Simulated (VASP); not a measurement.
Crystal: Sc3PdRu.

```
CELL_PARAMETERS angstrom
4.32148 0.00000 0.00000
0.00000 4.32148 0.00000
0.00000 0.00000 4.32148
ATOMIC_POSITIONS crystal
Sc 0.00000 0.50000 0.50000
Sc 0.50000 0.00000 0.50000
Sc 0.50000 0.50000 0.00000
Ru 0.50000 0.50000 0.50000
Pd 0.00000 0.00000 0.00000
```

* Program: VASP 6.6.1
* Task: relaxation of cell and atoms
* Functional: PBE
* Potentials or basis: VASP PAW PBE potentials, release 64 (Sc_sv, Ru_pv, Pd)
* Cutoff: 500 eV
* k mesh: 4 × 4 × 4
* Occupations: gaussian, width 0.1 eV
* Spin: no spin polarisation

At the start: pressure 53.3 GPa; volume 16.14 Å³/atom.

Problem. Where does the relaxation end?

Solution. Over 4 steps the energy falls by 956.6 meV/atom and the volume is 23.69 Å³/atom (+46.8 %); space group Pm-3m (No. 221, to 0.1 Å) before and after.

The path:
```csv
step,energy change (eV),largest force (eV/Å),pressure (GPa),volume (Å³)
1,0.0000,0.0000,53.33,80.70
2,-2.6192,0.0000,-12.30,161.12
3,-4.7807,0.0000,-0.67,119.33
4,-4.7828,0.0000,-0.12,118.46
```

Final structure:
```cif
data_structure
_symmetry_space_group_name_H-M 'P 1'
_symmetry_Int_Tables_number 1
_cell_length_a 4.9112
_cell_length_b 4.9112
_cell_length_c 4.9112
_cell_angle_alpha 90.000
_cell_angle_beta 90.000
_cell_angle_gamma 90.000
_cell_volume 118.46
loop_
_atom_site_label
_atom_site_type_symbol
_atom_site_fract_x
_atom_site_fract_y
_atom_site_fract_z
_atom_site_occupancy
Sc1 Sc 0.00000 0.50000 0.50000 1
Sc2 Sc 0.50000 0.00000 0.50000 1
Sc3 Sc 0.50000 0.50000 0.00000 1
Ru1 Ru 0.50000 0.50000 0.50000 1
Pd1 Pd 0.00000 0.00000 0.00000 1
```

Caveat: the k points lie up to 0.32 Å⁻¹ apart in the final cell, too coarse for converged energies and pressures of a metal; the volume moved by over 15 % at a fixed basis, so the end points are rough.

Timing: the PBE cell relaxation behind this (5 atoms in its input) took 4.7 min of wall time on one MPI rank of Intel Xeon 8481C. Command: `mpirun -np 1 vasp_std > vasp.out`. The host was shared, so the time is rough.
